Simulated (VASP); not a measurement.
# PmC (Pm-3m) in VASP: single point with PBEsol

Aim: the single point of PmC with PBEsol.

All numbers are computed with VASP 6.6.1; they aren't measurements. Logs are shortened: lines on timing, memory, paths and dates and some standing lists are left out, and cuts for length are marked.

### Step 1. The cell of the first run

The structure is cubic, space group Pm-3m (No. 221). The conventional cell has a = 3.060 Å, b = 3.060 Å, c = 3.060 Å, α = 90.00°, β = 90.00°, γ = 90.00°. Within 3.5 Å of Pm (site symmetry m-3m) lie 8 C at 2.65 Å and 6 Pm at 3.06 Å. C (site symmetry m-3m) has 8 Pm at 2.65 Å and 6 C at 3.06 Å within 3.5 Å.

### Step 2. Single point, PBEsol, collinear spin, ferromagnetic start

INCAR reads:

```
SYSTEM = PmC
ALGO     = Normal         ! electronic algorithm
EDIFF    = 1E-6           ! SCF threshold, eV
ENCUT    = 520            ! plane-wave cutoff, eV
GGA      = PS             ! functional
ISIF     = 2              ! what is computed and relaxed
ISMEAR   = 0              ! smearing method
ISPIN    = 2              ! spin polarisation
LASPH    = .True.         ! aspherical terms in the spheres
LCHARG   = .False.        ! write CHGCAR
LMAXMIX  = 6              ! l up to which the mixer works
LORBIT   = 11             ! projections on sites
LREAL    = .False.        ! projectors in reciprocal space
LWAVE    = .False.        ! write WAVECAR
MAGMOM   = 4 0            ! initial moments
NBANDS   = 20             ! bands
NELM     = 150            ! most SCF steps
PREC     = Accurate       ! precision mode
SIGMA    = 0.05           ! smearing width, eV
```

KPOINTS reads:

```
k-points
0
Gamma
  10 10 10
  0 0 0
```

POSCAR reads:

```
PmC
1.0
    3.0595753755      0.0000000000      0.0000000000
    0.0000000000      3.0595753755      0.0000000000
    0.0000000000      0.0000000000      3.0595753755
Pm C
1 1
Direct
    0.0000000000      0.0000000000      0.0000000000
    0.5000000000      0.5000000000      0.5000000000
```

Potentials or basis: VASP PAW PBE potentials, release 64 (Pm, C).

Run with:

```sh
cat potpaw_PBE.64/Pm/POTCAR potpaw_PBE.64/C/POTCAR > POTCAR
mpirun -np 1 vasp_std > vasp.out
```

OUTCAR:

```text
SYSTEM = PmC
   EDIFF = 1E-6
   ENCUT = 520
   GGA = PS
   ISIF = 2
   ISMEAR = 0
   ISPIN = 2
   LASPH = .True.
   LORBIT = 11
   LREAL = .False.
   NELM = 150
   PREC = Accurate

 ion  position               nearest neighbor table
   1  0.000  0.000  0.000-   2 2.65   2 2.65   2 2.65   2 2.65   2 2.65   2 2.65   2 2.65   2 2.65

   2  0.500  0.500  0.500-   1 2.65   1 2.65   1 2.65   1 2.65   1 2.65   1 2.65   1 2.65   1 2.65

  LATTYP: Found a simple cubic cell.
 ALAT       =     3.0595753755

  Lattice vectors:

 A1 = (   3.0595753755,   0.0000000000,   0.0000000000)
 A2 = (   0.0000000000,   3.0595753755,   0.0000000000)
 A3 = (   0.0000000000,   0.0000000000,   3.0595753755)

Analysis of symmetry for initial positions (statically):
=====================================================================
 Subroutine PRICEL returns:
 Original cell was already a primitive cell.

 Routine SETGRP: Setting up the symmetry group for a
 simple cubic supercell.

 Subroutine GETGRP returns: Found 48 space group operations
 (whereof 48 operations were pure point group operations)
 out of a pool of 48 trial point group operations.

The static configuration has the point symmetry O_h .

Analysis of symmetry for dynamics (positions and initial velocities):
=====================================================================
 Subroutine PRICEL returns:
 Original cell was already a primitive cell.

 Routine SETGRP: Setting up the symmetry group for a
 simple cubic supercell.

 Subroutine GETGRP returns: Found 48 space group operations
 (whereof 48 operations were pure point group operations)
 out of a pool of 48 trial point group operations.

The dynamic configuration has the point symmetry O_h .

Analysis of structural, dynamic, and magnetic symmetry:
=====================================================================
 Subroutine PRICEL returns:
 Original cell was already a primitive cell.

 Routine SETGRP: Setting up the symmetry group for a
 simple cubic supercell.

 Subroutine GETGRP returns: Found 48 space group operations
 (whereof 48 operations were pure point group operations)
 out of a pool of 48 trial point group operations.

The overall configuration has the point symmetry O_h .

 Subroutine INISYM returns: Found 48 space group operations
 (whereof 48 operations are pure point group operations),
 and found     1 'primitive' translations

----------------------------------------------------------------------------------------

                                     Primitive cell

  volume of cell :      28.6407

  direct lattice vectors                    reciprocal lattice vectors
     3.059575376  0.000000000  0.000000000     0.326842740  0.000000000  0.000000000
     0.000000000  3.059575376  0.000000000     0.000000000  0.326842740  0.000000000
     0.000000000  0.000000000  3.059575376     0.000000000  0.000000000  0.326842740

  length of vectors
     3.059575376  3.059575376  3.059575376     0.326842740  0.326842740  0.326842740

  position of ions in fractional coordinates (direct lattice)
     0.000000000  0.000000000  0.000000000
     0.500000000  0.500000000  0.500000000

  ion indices of the primitive-cell ions
   primitive index   ion index
                 1           1
                 2           2

----------------------------------------------------------------------------------------

 KPOINTS: k-points

Automatic generation of k-mesh.
 Grid dimensions read from file:
 generate k-points for:   10   10   10

 Generating k-lattice:

  Cartesian coordinates                     Fractional coordinates (reciprocal lattice)
     0.032684274  0.000000000  0.000000000     0.100000000  0.000000000  0.000000000
     0.000000000  0.032684274  0.000000000     0.000000000  0.100000000  0.000000000
     0.000000000  0.000000000  0.032684274     0.000000000  0.000000000  0.100000000

  Length of vectors
     0.032684274  0.032684274  0.032684274

  Shift w.r.t. Gamma in fractional coordinates (k-lattice)
     0.000000000  0.000000000  0.000000000

 Subroutine IBZKPT returns following result:
 ===========================================

 Found     56 irreducible k-points:

 Following reciprocal coordinates:
            Coordinates               Weight
  0.000000  0.000000  0.000000      1.000000
  0.100000  0.000000  0.000000      6.000000
  0.200000  0.000000  0.000000      6.000000
  0.300000  0.000000  0.000000      6.000000
  0.400000  0.000000  0.000000      6.000000
  0.500000  0.000000  0.000000      3.000000
[... 16 lines left out ...]
  0.200000  0.100000  0.100000     24.000000
  0.300000  0.100000  0.100000     24.000000
 [... further k-points ...]
   k-points           NKPTS =     56   k-points in BZ     NKDIM =     56   number of bands    NBANDS=     20
   number of dos      NEDOS =    301   number of ions     NIONS =      2
   total plane-waves  NPLWV =  13824
   dimension x,y,z NGX =    24 NGY =   24 NGZ =   24
   dimension x,y,z NGXF=    48 NGYF=   48 NGZF=   48
   ions per type =               1   1
   NGX,Y,Z   is equivalent  to a cutoff of  13.04, 13.04, 13.04 a.u.
   NGXF,Y,Z  is equivalent  to a cutoff of  26.08, 26.08, 26.08 a.u.
 SYSTEM =  PmC
   PREC   = accura    normal or accurate (medium, high low for compatibility)
   ISTART =      0    job   : 0-new  1-cont  2-samecut
   ICHARG =      2    charge: 1-file 2-atom 10-const
   ISPIN  =      2    spin polarized calculation?
   LNONCOLLINEAR =      F non collinear calculations
   LSORBIT =      F    spin-orbit coupling
   LASPH  =      T    aspherical Exc in radial PAW
   ENCUT  =  520.0 eV  38.22 Ry    6.18 a.u.   5.69  5.69  5.69*2*pi/ulx,y,z
   NELM   =    150;   NELMIN=  2; NELMDL= -5     # of ELM steps
   EDIFF  = 0.1E-05   stopping-criterion for ELM
   LREAL  =      F    real-space projection
   EDIFFG = 0.1E-04   stopping-criterion for IOM
   NSW    =      0    number of steps for IOM
   IBRION =     -1    ionic relax: 0-MD 1-quasi-New 2-CG
   NFREE  =      0    steps in history (QN), initial steepest desc. (CG)
   ISIF   =      2    stress and relaxation
   ISYM   =      2    0-nonsym 1-usesym 2-fastsym
   POTIM  = 0.5000    time-step for ionic-motion
   TEBEG  =    0.0;   TEEND  =   0.0 temperature during run
   PSTRESS=    0.0 pullay stress
   NELECT =      19.0000    total number of electrons
   NUPDOWN=      -1.0000    fix difference up-down
   EMIN   =  10.00;   EMAX   =-10.00  energy-range for DOS
   EFERMI =   0.00;   METHOD = LEGACY
   ISMEAR =     0;   SIGMA  =   0.05  broadening in eV -4-tet -1-fermi 0-gaus
   EFERMI_NEDOS =   21; number of points for ismear=-14 and -15
   IALGO  =     38    algorithm
   IMIX   =      4    mixing-type and parameters
     AMIX     =   0.40;   BMIX     =  1.00
     AMIX_MAG =   1.60;   BMIX_MAG =  1.00
  volume/ion in A,a.u.               =      14.32        96.64
  Fermi-wavevector in a.u.,A,eV,Ry     =   1.427792  2.698135 27.736692  2.038589
  Thomas-Fermi vector in A             =   2.547923
   LORBIT       =     11    0 simple, 1 ext, 2 COOP (PROOUT), +10 PAW based schemes
   GGA     = PS    functional components
   LHFCALC =     F    Hartree Fock is set to
   AEXX    =    0.0000 exact exchange contribution
   IVDW    =     0    specifies the selected vdW correction
   LEPSILON=     F    determine dielectric tensor
   LRPA    =     F    only Hartree local field effects (RPA)
 spin polarized calculation
 Gauss-broadening in eV      SIGMA  =   0.05
  energy-cutoff  :      520.00
  volume of cell :       28.64
 maximum number of plane-waves:       804
 NGX is ok and might be reduce to    24
   NGX = 11   NGY = 11   NGZ = 11

 number of electron      19.0000010 magnetization       3.5607461

 Free energy of the ion-electron system (eV)
  ---------------------------------------------------
  ext. energy  EPLUGINS =         0.00000000
  ---------------------------------------------------
  free energy    TOTEN  =       -16.67518644 eV

  energy without entropy =      -16.66818526  energy(sigma->0) =      -16.67168585

 E-fermi :   8.5198     XC(G=0): -12.4321

 val. band max:        8.5175758263   @ k =   0.2000   0.2000   0.2000
 cond. band min:       8.5283617257   @ k =   0.1000   0.0000   0.0000
 fundamental gap:      0.0107858994
 Fermi energy:         8.5198407633

 spin component 1

 k-point     1 :       0.0000    0.0000    0.0000
  band No.  band energies     occupation
      1     -29.9619      1.00000
      2      -9.1871      1.00000
      3      -9.1871      1.00000
      4      -9.1871      1.00000
      5      -1.6035      1.00000
      6       7.7342      1.00000
[... 12 lines left out ...]
     19      16.7072      0.00000
     20      17.0724      0.00000
[... 507 lines left out ...]
 k-point    24 :       0.3000    0.1000    0.1000
  band No.  band energies     occupation
      1     -29.7315      1.00000
      2     -10.8829      1.00000
      3      -9.2741      1.00000
      4      -9.2108      1.00000
      5       0.2129      1.00000
      6       6.2345      1.00000
[... 12 lines left out ...]
     19      17.2884      0.00000
     20      17.3514      0.00000

 [... further k-points ...]

 spin component 2

 k-point     1 :       0.0000    0.0000    0.0000
  band No.  band energies     occupation
      1     -28.1605      1.00000
      2      -7.8183      1.00000
      3      -7.8183      1.00000
      4      -7.8183      1.00000
      5      -2.0654      1.00000
      6       8.4401      0.98792
[... 12 lines left out ...]
     19      17.4116      0.00000
     20      17.4116      0.00000
[... 507 lines left out ...]
 k-point    24 :       0.3000    0.1000    0.1000
  band No.  band energies     occupation
      1     -27.9029      1.00000
      2      -9.7346      1.00000
      3      -7.9165      1.00000
      4      -7.8269      1.00000
      5      -0.1674      1.00000
      6       6.1594      1.00000
[... 12 lines left out ...]
     19      17.5319      0.00000
     20      17.8835      0.00000

 [... further k-points ...]

------------------------ aborting loop because EDIFF is reached ----------------------------------------

  FORCE on cell =-STRESS in cart. coord.  units (eV):
  Direction    XX          YY          ZZ          XY          YZ          ZX
  --------------------------------------------------------------------------------------
  -------------------------------------------------------------------------------------
  Total        0.3225555      0.3225555      0.3225555     -0.0000000      0.0000000     -0.0000000
  in kB       18.0439496     18.0439496     18.0439496     -0.0000000      0.0000000     -0.0000000
  external PRESSURE =      18.0439496 kB  Pullay stress =       0.0000000 kB

 VOLUME and BASIS-vectors are now :
 -----------------------------------------------------------------------------
  energy-cutoff  :      520.00
  volume of cell :       28.64
      direct lattice vectors                 reciprocal lattice vectors
     3.059575376  0.000000000  0.000000000     0.326842740  0.000000000  0.000000000
     0.000000000  3.059575376  0.000000000     0.000000000  0.326842740  0.000000000
     0.000000000  0.000000000  3.059575376     0.000000000  0.000000000  0.326842740

 POSITION                                       TOTAL-FORCE (eV/Angst)
 -----------------------------------------------------------------------------------
      0.00000      0.00000      0.00000         0.000000      0.000000      0.000000
      1.52979      1.52979      1.52979         0.000000      0.000000      0.000000
 -----------------------------------------------------------------------------------
    total drift:                                0.000000      0.000000      0.000000

  FREE ENERGIE OF THE ION-ELECTRON SYSTEM (eV)
  ---------------------------------------------------
  free  energy   TOTEN  =       -16.6751864356 eV

  energy  without entropy=      -16.6681852610  energy(sigma->0) =      -16.67168585

 total charge

# of ion       s       p       d       f       tot
--------------------------------------------------
    1        2.020   5.571   0.670   4.243  12.504
    2        0.904   1.320   0.000   0.000   2.224
--------------------------------------------------
tot          2.924   6.890   0.670   4.243  14.728

 magnetization (x)

# of ion       s       p       d       f       tot
--------------------------------------------------
    1       -0.006  -0.004   0.058   3.940   3.988
    2       -0.030  -0.315   0.000   0.000  -0.344
--------------------------------------------------
tot         -0.036  -0.319   0.058   3.940   3.644
```

Wall time 2.2 min (1 thread of Intel Xeon Platinum 8375C at 2.90GHz (Ice Lake), shared host); peak memory 0.2 GiB.

Results:

```yaml
Free_energy: -16.6752 eV
Pressure: 1.8 GPa
Net_moment: 3.56 μB per cell
Site_moments: Pm +3.99; C -0.34 μB
Valence_electrons_inside_the_program's_atomic_spheres: Pm 12.50; C 2.22
```

Caveat: the magnetic or orbital state may not be the lowest; the PAW data sets were made with another functional, which shifts forces and pressure a little; spin-orbit coupling is left out, which moves the levels of the heavy elements; without U or exact exchange the f levels are misplaced, which can close gaps and shift moments and volumes. The state reached can hang on the start; a lower one may exist.
